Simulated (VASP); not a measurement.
# Al3GaN4 (I4/mmm) in VASP: notebook

The runs below take Al3GaN4 through single point, relaxation of cell and atoms, with PBE.

All numbers are computed with VASP 6.6.1; they aren't measurements. Logs are shortened: lines on timing, memory, paths and dates and some standing lists are left out, and cuts for length are marked.

## (1) The cell of the first run

It takes space group I4/mmm (No. 139, tetragonal). Conventional cell: a = 4.122 Å, b = 4.122 Å, c = 8.255 Å, α = 90.00°, β = 90.00°, γ = 90.00°. Al (site symmetry 4/mmm) has 6 N at 2.01 to 2.06 Å within 2.7 Å. Within 2.7 Å of Al (site symmetry -4m2) lie 6 N at 2.06 Å. Within 2.7 Å of Ga (site symmetry 4/mmm) lie 6 N at 2.06 to 2.11 Å. N (site symmetry 4mm) has 5 Al at 2.01 to 2.06 Å and 1 Ga at 2.11 Å within 2.7 Å. Within 2.7 Å of N (site symmetry mmm) lie 4 Al at 2.06 Å and 2 Ga at 2.06 Å.

## (2) Single point, PBE

Input file INCAR:

```
ALGO = Normal ; EDIFF = 1E-6
ENCUT = 520 ; GGA = PE
ISIF = 2 ; ISMEAR = 0
LASPH = True ; LCHARG = False
LREAL = False ; LWAVE = False
NBANDS = 31 ; NELM = 80
PREC = Accurate ; SIGMA = 0.1
```

Input file KPOINTS:

```
k-points
0
Gamma
  6 6 6
```

Input file POSCAR:

```
Al3GaN4
1.0
   -2.0612415629      2.0612415629      4.1276639864
    2.0612415629     -2.0612415629      4.1276639864
    2.0612415629      2.0612415629     -4.1276639864
Al Ga N
3 1 4
Direct
    0.0000000000      0.0000000000      0.0000000000
    0.2500000000      0.7500000000      0.5000000000
    0.7500000000      0.2500000000      0.5000000000
    0.5000000000      0.5000000000      0.0000000000
    0.7561824876      0.7561824876      0.0000000000
    0.2438175124      0.2438175124      0.0000000000
    0.5000000000      0.0000000000      0.5000000000
    0.0000000000      0.5000000000      0.5000000000
```

Potentials or basis: VASP PAW PBE potentials, release 64 (Al, Ga_d, N).

On the command line:

```console
> cat potpaw_PBE.64/Al/POTCAR potpaw_PBE.64/Ga_d/POTCAR potpaw_PBE.64/N/POTCAR > POTCAR
> mpirun -np 1 vasp_std > vasp.out
```

OUTCAR:

```text
EDIFF = 1E-6
   ENCUT = 520
   GGA = PE
   ISIF = 2
   ISMEAR = 0
   LASPH = True
   LREAL = False
   NELM = 80
   PREC = Accurate

 ion  position               nearest neighbor table
   1  0.000  0.000  0.000-   5 2.01   6 2.01   7 2.06   8 2.06   8 2.06   7 2.06   4 2.92   4 2.92
                             4 2.92   4 2.92   3 2.92   2 2.92   3 2.92   2 2.92   2 2.92   2 2.92
   2  0.250  0.750  0.500-   5 2.06   6 2.06   5 2.06   6 2.06   7 2.06   8 2.06   3 2.92   3 2.92
                             3 2.92   3 2.92   1 2.92   1 2.92   4 2.92   4 2.92   1 2.92   4 2.92
   3  0.750  0.250  0.500-   5 2.06   6 2.06   5 2.06   6 2.06   7 2.06   8 2.06   2 2.92   2 2.92
                             2 2.92   2 2.92   1 2.92   1 2.92   4 2.92   4 2.92   1 2.92   1 2.92
   4  0.500  0.500  0.000-   7 2.06   8 2.06   7 2.06   8 2.06   5 2.11   6 2.11   1 2.92   1 2.92
                             1 2.92   1 2.92   3 2.92   2 2.92   3 2.92   2 2.92   3 2.92   3 2.92
   5  0.756  0.756  0.000-   1 2.01   2 2.06   3 2.06   3 2.06   2 2.06   4 2.11
   6  0.244  0.244  0.000-   1 2.01   2 2.06   3 2.06   2 2.06   3 2.06   4 2.11
   7  0.500  0.000  0.500-   1 2.06   4 2.06   4 2.06   1 2.06   3 2.06   2 2.06
   8  0.000  0.500  0.500-   1 2.06   4 2.06   1 2.06   4 2.06   3 2.06   2 2.06

  LATTYP: Found a body centered tetragonal cell.
 ALAT       =     4.1224831258
 C/A-ratio  =     2.0025134660

  Lattice vectors:

 A1 = (  -2.0612415629,   2.0612415629,   4.1276639864)
 A2 = (   2.0612415629,  -2.0612415629,   4.1276639864)
 A3 = (   2.0612415629,   2.0612415629,  -4.1276639864)

Analysis of symmetry for initial positions (statically):
=====================================================================
 Subroutine PRICEL returns:
 Original cell was already a primitive cell.

 Routine SETGRP: Setting up the symmetry group for a
 body centered tetragonal supercell.

 Subroutine GETGRP returns: Found 16 space group operations
 (whereof 16 operations were pure point group operations)
 out of a pool of 16 trial point group operations.

The static configuration has the point symmetry D_4h.

Analysis of symmetry for dynamics (positions and initial velocities):
=====================================================================
 Subroutine PRICEL returns:
 Original cell was already a primitive cell.

 Routine SETGRP: Setting up the symmetry group for a
 body centered tetragonal supercell.

 Subroutine GETGRP returns: Found 16 space group operations
 (whereof 16 operations were pure point group operations)
 out of a pool of 16 trial point group operations.

The dynamic configuration has the point symmetry D_4h.

 Subroutine INISYM returns: Found 16 space group operations
 (whereof 16 operations are pure point group operations),
 and found     1 'primitive' translations

----------------------------------------------------------------------------------------

                                     Primitive cell

  volume of cell :      70.1491

  direct lattice vectors                    reciprocal lattice vectors
    -2.061241563  2.061241563  4.127663986     0.000000000  0.242572248  0.121133891
     2.061241563 -2.061241563  4.127663986     0.242572248  0.000000000  0.121133891
     2.061241563  2.061241563 -4.127663986     0.242572248  0.242572248  0.000000000

  length of vectors
     5.053221106  5.053221106  5.053221106     0.271135972  0.271135972  0.343048963

  position of ions in fractional coordinates (direct lattice)
     0.000000000  0.000000000  0.000000000
     0.250000000  0.750000000  0.500000000
     0.750000000  0.250000000  0.500000000
     0.500000000  0.500000000  0.000000000
     0.756182488  0.756182488  0.000000000
     0.243817512  0.243817512  0.000000000
     0.500000000  0.000000000  0.500000000
     0.000000000  0.500000000  0.500000000

  ion indices of the primitive-cell ions
   primitive index   ion index
                 1           1
                 2           2
                 3           3
                 4           4
                 5           5
                 6           6
                 7           7
                 8           8

----------------------------------------------------------------------------------------

 KPOINTS: k-points

Automatic generation of k-mesh.
 Grid dimensions read from file:
 generate k-points for:    6    6    6

 Generating k-lattice:

  Cartesian coordinates                     Fractional coordinates (reciprocal lattice)
     0.000000000  0.040428708  0.020188982     0.166666667  0.000000000  0.000000000
     0.040428708  0.000000000  0.020188982     0.000000000  0.166666667  0.000000000
     0.040428708  0.040428708  0.000000000     0.000000000  0.000000000  0.166666667

  Length of vectors
     0.045189329  0.045189329  0.057174827

  Shift w.r.t. Gamma in fractional coordinates (k-lattice)
     0.000000000  0.000000000  0.000000000

 Subroutine IBZKPT returns following result:
 ===========================================

 Found     30 irreducible k-points:

 Following reciprocal coordinates:
            Coordinates               Weight
  0.000000  0.000000  0.000000      1.000000
  0.166667 -0.000000  0.000000      8.000000
  0.333333 -0.000000  0.000000      8.000000
  0.500000 -0.000000  0.000000      4.000000
  0.166667  0.166667  0.000000      8.000000
  0.333333  0.166667 -0.000000     16.000000
[... 16 lines left out ...]
 -0.333333 -0.333333  0.166667      8.000000
 -0.166667 -0.333333  0.166667      8.000000
 [... further k-points ...]
   k-points           NKPTS =     30   k-points in BZ     NKDIM =     30   number of bands    NBANDS=     31
   number of dos      NEDOS =    301   number of ions     NIONS =      8
   total plane-waves  NPLWV =  64000
   dimension x,y,z NGX =    40 NGY =   40 NGZ =   40
   dimension x,y,z NGXF=    80 NGYF=   80 NGZF=   80
   ions per type =               3   1   4
   NGX,Y,Z   is equivalent  to a cutoff of  13.16, 13.16, 13.16 a.u.
   NGXF,Y,Z  is equivalent  to a cutoff of  26.32, 26.32, 26.32 a.u.
 SYSTEM =  unknown system
   PREC   = accura    normal or accurate (medium, high low for compatibility)
   ISTART =      0    job   : 0-new  1-cont  2-samecut
   ICHARG =      2    charge: 1-file 2-atom 10-const
   ISPIN  =      1    spin polarized calculation?
   LNONCOLLINEAR =      F non collinear calculations
   LSORBIT =      F    spin-orbit coupling
   LASPH  =      T    aspherical Exc in radial PAW
   ENCUT  =  520.0 eV  38.22 Ry    6.18 a.u.   9.40  9.40  9.40*2*pi/ulx,y,z
   NELM   =     80;   NELMIN=  2; NELMDL= -5     # of ELM steps
   EDIFF  = 0.1E-05   stopping-criterion for ELM
   LREAL  =      F    real-space projection
   EDIFFG = 0.1E-04   stopping-criterion for IOM
   NSW    =      0    number of steps for IOM
   IBRION =     -1    ionic relax: 0-MD 1-quasi-New 2-CG
   NFREE  =      0    steps in history (QN), initial steepest desc. (CG)
   ISIF   =      2    stress and relaxation
   ISYM   =      2    0-nonsym 1-usesym 2-fastsym
   POTIM  = 0.5000    time-step for ionic-motion
   TEBEG  =    0.0;   TEEND  =   0.0 temperature during run
   PSTRESS=    0.0 pullay stress
   NELECT =      42.0000    total number of electrons
   NUPDOWN=      -1.0000    fix difference up-down
   EMIN   =  10.00;   EMAX   =-10.00  energy-range for DOS
   EFERMI =   0.00;   METHOD = LEGACY
   ISMEAR =     0;   SIGMA  =   0.10  broadening in eV -4-tet -1-fermi 0-gaus
   EFERMI_NEDOS =   21; number of points for ismear=-14 and -15
   IALGO  =     38    algorithm
   IMIX   =      4    mixing-type and parameters
     AMIX     =   0.40;   BMIX     =  1.00
     AMIX_MAG =   1.60;   BMIX_MAG =  1.00
  volume/ion in A,a.u.               =       8.77        59.17
  Fermi-wavevector in a.u.,A,eV,Ry     =   1.379803  2.607450 25.903554  1.903858
  Thomas-Fermi vector in A             =   2.504739
   LORBIT       =      0    0 simple, 1 ext, 2 COOP (PROOUT), +10 PAW based schemes
   GGA     = PE    functional components
   LHFCALC =     F    Hartree Fock is set to
   AEXX    =    0.0000 exact exchange contribution
   IVDW    =     0    specifies the selected vdW correction
   LEPSILON=     F    determine dielectric tensor
   LRPA    =     F    only Hartree local field effects (RPA)
 non-spin polarized calculation
 Gauss-broadening in eV      SIGMA  =   0.10
  energy-cutoff  :      520.00
  volume of cell :       70.15
 maximum number of plane-waves:      1915
 NGX is ok and might be reduce to    40
   NGX = 19   NGY = 19   NGZ = 19

 number of electron      42.0000002 magnetization

 Free energy of the ion-electron system (eV)
  ---------------------------------------------------
  ext. energy  EPLUGINS =         0.00000000
  ---------------------------------------------------
  free energy    TOTEN  =       -54.62111330 eV

  energy without entropy =      -54.62111330  energy(sigma->0) =      -54.62111330

 E-fermi :   9.5165     XC(G=0): -12.3839

 val. band max:        9.0829004025   @ k =   0.5000   0.5000   0.0000
 cond. band min:      11.3519181112   @ k =   0.5000   0.5000   0.5000
 fundamental gap:      2.2690177087
 Fermi energy:         9.5165381954

 k-point     1 :       0.0000    0.0000    0.0000
  band No.  band energies     occupation
      1      -8.1709      2.00000
      2      -5.8063      2.00000
      3      -5.5908      2.00000
      4      -4.6519      2.00000
      5      -4.6519      2.00000
      6      -4.6140      2.00000
[... 23 lines left out ...]
     30      19.8994      0.00000
     31      19.9625      0.00000

 k-point     2 :       0.1667   -0.0000    0.0000
  band No.  band energies     occupation
      1      -7.9424      2.00000
      2      -5.7882      2.00000
      3      -5.5641      2.00000
      4      -4.6732      2.00000
      5      -4.6495      2.00000
      6      -4.6224      2.00000
[... 23 lines left out ...]
     30      20.3559      0.00000
     31      20.4900      0.00000

 k-point     3 :       0.3333   -0.0000    0.0000
  band No.  band energies     occupation
      1      -7.2916      2.00000
      2      -5.8327      2.00000
      3      -5.5123      2.00000
      4      -4.7518      2.00000
      5      -4.6462      2.00000
      6      -4.6376      2.00000
[... 703 lines left out ...]
     30      19.7465      0.00000
     31      20.3445      0.00000

 k-point    24 :      -0.1667   -0.3333    0.1667
  band No.  band energies     occupation
      1      -7.5939      2.00000
      2      -5.8229      2.00000
      3      -5.7506      2.00000
      4      -4.6557      2.00000
      5      -4.6441      2.00000
      6      -4.6218      2.00000
[... 23 lines left out ...]
     30      20.4486      0.00000
     31      20.8497      0.00000

 [... further k-points ...]
[... 5 lines left out ...]
  --------------------------------------------------------------------------------------
  -------------------------------------------------------------------------------------
  Total        0.0114212      0.0114212      0.0329651      0.0000000      0.0000000      0.0000000
  in kB        0.2608553      0.2608553      0.7529098      0.0000000      0.0000000      0.0000000
  external PRESSURE =       0.4248735 kB  Pullay stress =       0.0000000 kB

 VOLUME and BASIS-vectors are now :
 -----------------------------------------------------------------------------
  energy-cutoff  :      520.00
  volume of cell :       70.15
      direct lattice vectors                 reciprocal lattice vectors
    -2.061241563  2.061241563  4.127663986     0.000000000  0.242572248  0.121133891
     2.061241563 -2.061241563  4.127663986     0.242572248  0.000000000  0.121133891
     2.061241563  2.061241563 -4.127663986     0.242572248  0.242572248  0.000000000

 POSITION                                       TOTAL-FORCE (eV/Angst)
 -----------------------------------------------------------------------------------
      0.00000      0.00000      0.00000        -0.000000     -0.000000      0.000000
      2.06124     -0.00000      2.06383        -0.000000     -0.000000      0.000000
     -0.00000      2.06124      2.06383        -0.000000     -0.000000     -0.000000
      0.00000      0.00000      4.12766        -0.000000     -0.000000     -0.000000
      0.00000      0.00000      6.24253         0.000000      0.000000      0.033149
      0.00000      0.00000      2.01279         0.000000      0.000000     -0.033149
      0.00000      2.06124      0.00000        -0.000000     -0.000000      0.000000
      2.06124      0.00000      0.00000        -0.000000     -0.000000     -0.000000
 -----------------------------------------------------------------------------------
    total drift:                               -0.000000     -0.000000      0.000000

  FREE ENERGIE OF THE ION-ELECTRON SYSTEM (eV)
  ---------------------------------------------------
  free  energy   TOTEN  =       -54.6211132980 eV

  energy  without entropy=      -54.6211132980  energy(sigma->0) =      -54.62111330
```

It took 95 s on 1 thread of AMD EPYC 7R43 (Zen 3), shared host; peak memory 0.23 GiB.

Results:

- Free energy: -54.6211 eV
- Pressure: 0.0 GPa
- Largest force: 0.033 eV/Å
- Band gap on the k mesh: 2.27 eV, indirect (least direct gap 2.88 eV)

Forces on the atoms (eV/Å):
```
Al   0.000  0.000  0.000
Al   0.000  0.000  0.000
Al   0.000  0.000  0.000
Ga   0.000  0.000  0.000
N    0.000  0.000  0.033
N    0.000  0.000 -0.033
N    0.000  0.000  0.000
N    0.000  0.000  0.000
```

A k mesh can miss the band edges.

## (3) Single point, PBE

This run uses another cell than the first one, of 13.32 Å³/atom, 1.519 times its volume.

Input file INCAR:

```
SYSTEM = Al3GaN4
PREC     = Accurate       ! precision mode
ENCUT    = 520            ! plane-wave cutoff, eV
EDIFF    = 1E-7           ! SCF threshold, eV
ISMEAR   = 0              ! smearing method
SIGMA    = 0.1            ! smearing width, eV
LREAL    = .FALSE.        ! projectors in reciprocal space
LASPH    = .TRUE.         ! aspherical terms in the spheres
NELM     = 60             ! most SCF steps
ALGO     = Normal         ! electronic algorithm
ISIF     = 2              ! what is computed and relaxed
LWAVE    = .FALSE.        ! write WAVECAR
LCHARG   = .FALSE.        ! write CHGCAR
GGA      = PE             ! functional
NBANDS   = 31             ! bands
```

Input file KPOINTS:

```
Automatic mesh
0
G
  6 6 6
  0 0 0
```

Input file POSCAR:

```
Al3GaN4
1.0
   -2.3703821800      2.3703821800      4.7407643700
    2.3703821800     -2.3703821800      4.7407643700
    2.3703821800      2.3703821800     -4.7407643700
Al Ga N
3 1 4
Direct
    0.0000000000      0.0000000000      0.0000000000
    0.2500000000      0.7500000000      0.5000000000
    0.7500000000      0.2500000000      0.5000000000
    0.5000000000      0.5000000000      0.0000000000
    0.7500000000      0.7500000000      0.0000000000
    0.2500000000      0.2500000000      0.0000000000
    0.5000000000      0.0000000000      0.5000000000
    0.0000000000      0.5000000000      0.5000000000
```

Potentials or basis: VASP PAW PBE potentials, release 64 (Al, Ga_d, N).

On the command line:

```console
> cat potpaw_PBE.64/Al/POTCAR potpaw_PBE.64/Ga_d/POTCAR potpaw_PBE.64/N/POTCAR > POTCAR
> mpirun -np 1 vasp_std > vasp.out
```

Run time: 3.1 min. Hardware: 1 thread of AMD EPYC 7R43 (Zen 3), shared host; peak memory 0.33 GiB.

It converged, with:

```yaml
Free_energy: -47.8596 eV
Pressure: -40.5 GPa
Largest_force: 0.410 eV/Å
Band_gap_on_the_k_mesh: zero (band 21 reaches 4.65 eV, above the bottom of band 22 at 4.47 eV)
```

Forces on the atoms (eV/Å):
```
Al   0.000  0.000  0.000
Al   0.000  0.000  0.000
Al   0.000  0.000  0.000
Ga   0.000  0.000  0.000
N    0.000  0.000  0.410
N    0.000  0.000 -0.410
N    0.000  0.000  0.000
N    0.000  0.000  0.000
```

Stress tensor (GPa, compression positive):
```
-40.59   0.00   0.00
  0.00 -40.59   0.00
  0.00   0.00 -40.41
```

Levels at points of the mesh, in eV from the Fermi level:
```
           k point  band 19  band 20  band 21  band 22  band 23  band 24
(0.00, 0.00, 0.00)    -0.28    -0.12    -0.12    -0.12     0.53     3.47
(0.50, 0.00, 0.00)    -1.52    -0.72    -0.54     3.12     3.87     4.04
(0.50, 0.50, 0.00)    -0.52    -0.29    -0.11     3.46     3.47     4.48
(0.50, 0.50, 0.50)    -1.09    -1.05    -1.05    -0.26     0.80     2.94
```

## (4) Single point, PBE

Input file INCAR:

```
  ALGO = Normal
  EDIFF = 1E-6
  ENCUT = 520
  GGA = PE
  ISIF = 2
  ISMEAR = 0
  LASPH = T
  LCHARG = F
  LREAL = F
  LWAVE = F
  NBANDS = 31
  NELM = 60
  PREC = Accurate
  SIGMA = 0.02
```

Input file KPOINTS:

```
k-points
0
Gamma
  10 10 10
```

Input file POSCAR:

```
Al3GaN4
1.0
   -2.0612415629      2.0612415629      4.1276639864
    2.0612415629     -2.0612415629      4.1276639864
    2.0612415629      2.0612415629     -4.1276639864
Al Ga N
3 1 4
Direct
    0.0000000000      0.0000000000      0.0000000000
    0.2500000000      0.7500000000      0.5000000000
    0.7500000000      0.2500000000      0.5000000000
    0.5000000000      0.5000000000      0.0000000000
    0.7561824876      0.7561824876      0.0000000000
    0.2438175124      0.2438175124      0.0000000000
    0.5000000000      0.0000000000      0.5000000000
    0.0000000000      0.5000000000      0.5000000000
```

On the command line:

```console
> cat potpaw_PBE.64/Al/POTCAR potpaw_PBE.64/Ga_d/POTCAR potpaw_PBE.64/N/POTCAR > POTCAR
> mpirun -np 1 vasp_std > vasp.out
```

Wall time 4.4 min (1 thread of AMD EPYC 7R43 (Zen 3), shared host); peak memory 0.32 GiB.

It converged, with:

```yaml
Free_energy: -54.6212 eV
Pressure: 0.0 GPa
Largest_force: 0.033 eV/Å
Band_gap_on_the_k_mesh: 2.27 eV, indirect (least direct gap 2.88 eV)
```

Forces on the atoms (eV/Å):
```
Al   0.000  0.000  0.000
Al   0.000  0.000  0.000
Al   0.000  0.000  0.000
Ga   0.000  0.000  0.000
N    0.000  0.000  0.033
N    0.000  0.000 -0.033
N    0.000  0.000  0.000
N    0.000  0.000  0.000
```

Levels at points of the mesh, in eV from the valence-band top:
| k point | band 18 | band 19 | band 20 | band 21 | band 22 | band 23 | band 24 | band 25 |
| --- | --- | --- | --- | --- | --- | --- | --- | --- |
| (0.00, 0.00, 0.00) | -2.78 | -0.10 | -0.10 | -0.10 | 2.78 | 4.59 | 5.95 | 7.11 |
| (0.50, 0.00, 0.00) | -2.33 | -2.17 | -1.18 | -0.76 | 6.29 | 7.10 | 7.88 | 7.89 |
| (0.50, 0.50, 0.00) | -1.01 | -0.93 | -0.51 | 0.00 | 5.57 | 5.61 | 7.63 | 7.68 |
| (0.50, 0.50, 0.50) | -1.69 | -1.69 | -1.53 | -1.53 | 2.27 | 4.00 | 6.02 | 6.02 |

A k mesh can miss the band edges. Expect the measured gap to be larger: semilocal functionals such as PBE lack the derivative discontinuity.

[end of part 1 of 2]
